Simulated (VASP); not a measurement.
# C (C2/m) in VASP: single point with PBE+D3(BJ)

Aim: the single point of C with PBE+D3(BJ).

Everything below comes from runs of VASP 6.6.1. Logs are shortened: lines on timing, memory, paths and dates and some standing lists are left out, and cuts for length are marked.

## 1. The cell of the first run

The structure is monoclinic, space group C2/m (No. 12). Conventional cell: a = 2.465 Å, b = 4.269 Å, c = 3.571 Å, α = 90.00°, β = 92.58°, γ = 90.00°. Within 1.9 Å of C (site symmetry 2) lie 3 C at 1.42 Å.

## 2. Single point, PBE+D3(BJ) (shear of c along a, cell held: +4.5 %, then relaxed in part)

The input, INCAR:

```
SYSTEM = C
ALGO = Fast
EDIFF = 1E-7
ENCUT = 520
GGA = PE
ISIF = 2
ISMEAR = 0
IVDW = 12
LASPH = .True.
LCHARG = .False.
LREAL = .False.
LWAVE = .False.
NBANDS = 11
NELM = 100
PREC = Accurate
SIGMA = 0.1
```

The input, KPOINTS:

```
k-points
0
Gamma
  24 24 14
  0 0 0
```

The input, POSCAR:

```
C
1.0
    2.4647381243      0.0000000000      0.0000000000
   -1.2323690621      2.1345258293      0.0000000000
    0.1605341770      0.0000000000      3.5674261550
C
2
Direct
    0.3333333334      0.6666666667      0.0000000000
    0.6666666667      0.3333333333      0.0000000000
```

Potentials or basis: VASP PAW PBE potentials, release 64 (C).

The run is started by

```console
> cat potpaw_PBE.64/C/POTCAR > POTCAR
> mpirun -np 1 vasp_std > vasp.out
```

OUTCAR:

```text
SYSTEM = C
   EDIFF = 1E-7
   ENCUT = 520
   GGA = PE
   ISIF = 2
   ISMEAR = 0
   IVDW = 12
   LASPH = .True.
   LREAL = .False.
   NELM = 100
   PREC = Accurate
 IVDW          = 12

 ion  position               nearest neighbor table
   1  0.333  0.667  0.000-   2 1.42   2 1.42   2 1.42
   2  0.667  0.333  0.000-   1 1.42   1 1.42   1 1.42

  LATTYP: Found a base centered monoclinic cell.
 ALAT       =     2.4647381243
 B/A-ratio  =     1.7320508076
 C/A-ratio  =     1.4488502093
 COS(beta)  =    -0.0449545066

  Lattice vectors:

 A1 = (  -1.2323690621,   2.1345258293,   0.0000000000)
 A2 = (  -1.2323690622,  -2.1345258293,   0.0000000000)
 A3 = (   0.1605341770,   0.0000000000,   3.5674261550)

Analysis of symmetry for initial positions (statically):
=====================================================================
 Subroutine PRICEL returns:
 Original cell was already a primitive cell.

 Routine SETGRP: Setting up the symmetry group for a
 base centered monoclinic supercell.

 Subroutine GETGRP returns: Found  4 space group operations
 (whereof  4 operations were pure point group operations)
 out of a pool of  4 trial point group operations.

The static configuration has the point symmetry C_2h.

Analysis of symmetry for dynamics (positions and initial velocities):
=====================================================================
 Subroutine PRICEL returns:
 Original cell was already a primitive cell.

 Routine SETGRP: Setting up the symmetry group for a
 base centered monoclinic supercell.

 Subroutine GETGRP returns: Found  4 space group operations
 (whereof  4 operations were pure point group operations)
 out of a pool of  4 trial point group operations.

The dynamic configuration has the point symmetry C_2h.

 Subroutine INISYM returns: Found  4 space group operations
 (whereof  4 operations are pure point group operations),
 and found     1 'primitive' translations

----------------------------------------------------------------------------------------

                                     Primitive cell

  volume of cell :      18.7684

  direct lattice vectors                    reciprocal lattice vectors
     2.464738124  0.000000000  0.000000000     0.405722616  0.234244062 -0.018257518
    -1.232369062  2.134525829  0.000000000     0.000000000  0.468488123  0.000000000
     0.160534177  0.000000000  3.567426155     0.000000000  0.000000000  0.280314141

  length of vectors
     2.464738124  2.464738124  3.571036347     0.468843747  0.468488123  0.280314141

  position of ions in fractional coordinates (direct lattice)
     0.333333333  0.666666667  0.000000000
     0.666666667  0.333333333  0.000000000

  ion indices of the primitive-cell ions
   primitive index   ion index
                 1           1
                 2           2

----------------------------------------------------------------------------------------

 KPOINTS: k-points

Automatic generation of k-mesh.
 Grid dimensions read from file:
 generate k-points for:   24   24   14

 Generating k-lattice:

  Cartesian coordinates                     Fractional coordinates (reciprocal lattice)
     0.016905109  0.009760169 -0.000760730     0.041666667 -0.000000000  0.000000000
     0.000000000  0.019520338  0.000000000     0.000000000  0.041666667  0.000000000
     0.000000000  0.000000000  0.020022439     0.000000000  0.000000000  0.071428571

  Length of vectors
     0.019535156  0.019520338  0.020022439

  Shift w.r.t. Gamma in fractional coordinates (k-lattice)
     0.000000000  0.000000000  0.000000000

 Subroutine IBZKPT returns following result:
 ===========================================

 Found   2114 irreducible k-points:

 Following reciprocal coordinates:
            Coordinates               Weight
  0.000000  0.000000  0.000000      1.000000
  0.041667  0.000000  0.000000      4.000000
  0.083333  0.000000  0.000000      4.000000
  0.125000 -0.000000  0.000000      4.000000
  0.166667  0.000000  0.000000      4.000000
  0.208333 -0.000000  0.000000      4.000000
[... 16 lines left out ...]
  0.375000  0.041667 -0.000000      4.000000
  0.416667  0.041667  0.000000      4.000000
 [... further k-points ...]
   k-points           NKPTS =   2114   k-points in BZ     NKDIM =   2114   number of bands    NBANDS=     11
   number of dos      NEDOS =    301   number of ions     NIONS =      2
   total plane-waves  NPLWV =   9072
   dimension x,y,z NGX =    18 NGY =   18 NGZ =   28
   dimension x,y,z NGXF=    36 NGYF=   36 NGZF=   56
   ions per type =               2
   NGX,Y,Z   is equivalent  to a cutoff of  12.14, 12.14, 13.04 a.u.
   NGXF,Y,Z  is equivalent  to a cutoff of  24.28, 24.28, 26.07 a.u.
 SYSTEM =  C
   PREC   = accura    normal or accurate (medium, high low for compatibility)
   ISTART =      0    job   : 0-new  1-cont  2-samecut
   ICHARG =      2    charge: 1-file 2-atom 10-const
   ISPIN  =      1    spin polarized calculation?
   LNONCOLLINEAR =      F non collinear calculations
   LSORBIT =      F    spin-orbit coupling
   LASPH  =      T    aspherical Exc in radial PAW
   ENCUT  =  520.0 eV  38.22 Ry    6.18 a.u.   4.58  4.58  6.64*2*pi/ulx,y,z
   NELM   =    100;   NELMIN=  2; NELMDL= -5     # of ELM steps
   EDIFF  = 0.1E-06   stopping-criterion for ELM
   LREAL  =      F    real-space projection
   EDIFFG = 0.1E-05   stopping-criterion for IOM
   NSW    =      0    number of steps for IOM
   IBRION =     -1    ionic relax: 0-MD 1-quasi-New 2-CG
   NFREE  =      0    steps in history (QN), initial steepest desc. (CG)
   ISIF   =      2    stress and relaxation
   ISYM   =      2    0-nonsym 1-usesym 2-fastsym
   POTIM  = 0.5000    time-step for ionic-motion
   TEBEG  =    0.0;   TEEND  =   0.0 temperature during run
   PSTRESS=    0.0 pullay stress
   NELECT =       8.0000    total number of electrons
   NUPDOWN=      -1.0000    fix difference up-down
   EMIN   =  10.00;   EMAX   =-10.00  energy-range for DOS
   EFERMI =   0.00;   METHOD = LEGACY
   ISMEAR =     0;   SIGMA  =   0.10  broadening in eV -4-tet -1-fermi 0-gaus
   EFERMI_NEDOS =   21; number of points for ismear=-14 and -15
   IALGO  =     68    algorithm
   IMIX   =      4    mixing-type and parameters
     AMIX     =   0.40;   BMIX     =  1.00
     AMIX_MAG =   1.60;   BMIX_MAG =  1.00
  volume/ion in A,a.u.               =       9.38        63.33
  Fermi-wavevector in a.u.,A,eV,Ry     =   1.232052  2.328241 20.652998  1.517953
  Thomas-Fermi vector in A             =   2.366838
   LORBIT       =      0    0 simple, 1 ext, 2 COOP (PROOUT), +10 PAW based schemes
   GGA     = PE    functional components
   LHFCALC =     F    Hartree Fock is set to
   AEXX    =    0.0000 exact exchange contribution
   IVDW    =    12    specifies the selected vdW correction
   LEPSILON=     F    determine dielectric tensor
   LRPA    =     F    only Hartree local field effects (RPA)
 non-spin polarized calculation
 RMM-DIIS sequential band-by-band and
 Gauss-broadening in eV      SIGMA  =   0.10
  energy-cutoff  :      520.00
  volume of cell :       18.77
 maximum number of plane-waves:       518
   NGX =  9   NGY =  9   NGZ = 13

 number of electron       7.9999997 magnetization

 Free energy of the ion-electron system (eV)
  ---------------------------------------------------
  ext. energy  EPLUGINS =         0.00000000
  ---------------------------------------------------
  free energy    TOTEN  =       -18.42792864 eV

  energy without entropy =      -18.42787194  energy(sigma->0) =      -18.42790029

 E-fermi :   4.1700     XC(G=0):  -9.8884

 val. band max:        4.1280473347   @ k =  -0.3333  -0.3333   0.2857
 cond. band min:       4.2075399516   @ k =   0.3333   0.3333   0.2143
 fundamental gap:      0.0794926170
 Fermi energy:         4.1700371272

 k-point     1 :       0.0000    0.0000    0.0000
  band No.  band energies     occupation
      1     -15.4368      2.00000
      2      -2.6893      2.00000
      3       1.1414      2.00000
      4       1.1420      2.00000
      5       8.0130      0.00000
      6      12.4796      0.00000
      7      12.4813      0.00000
      8      15.7524      0.00000
      9      16.5956      0.00000
     10      26.4108      0.00000
     11      27.7755      0.00000

 k-point     2 :       0.0417    0.0000    0.0000
  band No.  band energies     occupation
      1     -15.3954      2.00000
      2      -2.6417      2.00000
      3       0.9716      2.00000
      4       1.0520      2.00000
      5       8.0644      0.00000
      6      12.5044      0.00000
      7      12.6592      0.00000
      8      15.6145      0.00000
      9      16.6663      0.00000
     10      26.5375      0.00000
     11      27.7163      0.00000

 k-point     3 :       0.0833    0.0000    0.0000
  band No.  band energies     occupation
      1     -15.2715      2.00000
      2      -2.4991      2.00000
      3       0.4869      2.00000
      4       0.8017      2.00000
      5       8.2187      0.00000
      6      12.5458      0.00000
      7      13.1770      0.00000
      8      15.2131      0.00000
      9      16.8899      0.00000
     10      26.8842      0.00000
     11      27.5076      0.00000
[... 267 lines left out ...]
 k-point    23 :       0.3750    0.0417   -0.0000
  band No.  band energies     occupation
      1     -11.7735      2.00000
      2      -7.0691      2.00000
      3      -2.1309      2.00000
      4       1.2547      2.00000
      5       7.9729      0.00000
      6      11.7347      0.00000
      7      12.7413      0.00000
      8      18.0463      0.00000
      9      22.3048      0.00000
     10      22.7390      0.00000
     11      25.6268      0.00000

 k-point    24 :       0.4167    0.0417    0.0000
  band No.  band energies     occupation
      1     -11.0189      2.00000
      2      -8.0629      2.00000
      3      -2.2929      2.00000
      4       1.8817      2.00000
      5       7.1156      0.00000
      6      11.6745      0.00000
      7      13.7010      0.00000
      8      17.0119      0.00000
      9      22.4293      0.00000
     10      23.3157      0.00000
     11      26.1639      0.00000

 [... further k-points ...]

------------------------ aborting loop because EDIFF is reached ----------------------------------------

 Edisp (eV)   -0.29039

 E8    (eV) :    -0.0816

  FORCE on cell =-STRESS in cart. coord.  units (eV):
  Direction    XX          YY          ZZ          XY          YZ          ZX
  --------------------------------------------------------------------------------------
  -------------------------------------------------------------------------------------
  Total       0.07574     0.07465    -0.00787     0.00000     0.00000     0.02049
  in kB       6.46526     6.37242    -0.67164     0.00000     0.00000     1.74879
  external pressure =        4.06 kB  Pullay stress =        0.00 kB

 VOLUME and BASIS-vectors are now :
 -----------------------------------------------------------------------------
  energy-cutoff  :      520.00
  volume of cell :       18.77
      direct lattice vectors                 reciprocal lattice vectors
     2.464738124  0.000000000  0.000000000     0.405722616  0.234244062 -0.018257518
    -1.232369062  2.134525829  0.000000000     0.000000000  0.468488123  0.000000000
     0.160534177  0.000000000  3.567426155     0.000000000  0.000000000  0.280314141

 POSITION                                       TOTAL-FORCE (eV/Angst)
 -----------------------------------------------------------------------------------
      0.00000      1.42302      0.00000        -0.000000     -0.000062      0.000000
      1.23237      0.71151      0.00000         0.000000      0.000062      0.000000
 -----------------------------------------------------------------------------------
    total drift:                               -0.000000     -0.000000      0.000000

  FREE ENERGIE OF THE ION-ELECTRON SYSTEM (eV)
  ---------------------------------------------------
  free  energy   TOTEN  =       -18.7183188617 eV

  energy  without entropy=      -18.7182621615  energy(sigma->0) =      -18.71829051
```

It took 5.6 min on 1 thread of Oxide Virtual Turin-like, shared host; peak memory 0.39 GiB.

What came out:

```
Free energy                : -18.7183 eV
Pressure                   : 0.4 GPa
Band gap on the k mesh     : zero (bands 4 and 5 overlap by 0.90 eV)
Dispersion energy per atom : -0.145 eV
```

Caveat: the cell differs from its parent crystal (shear of c along a, cell held: +4.5 %, then relaxed in part).

The gap in the log of VASP goes by the Fermi energy; the results here count the filled bands.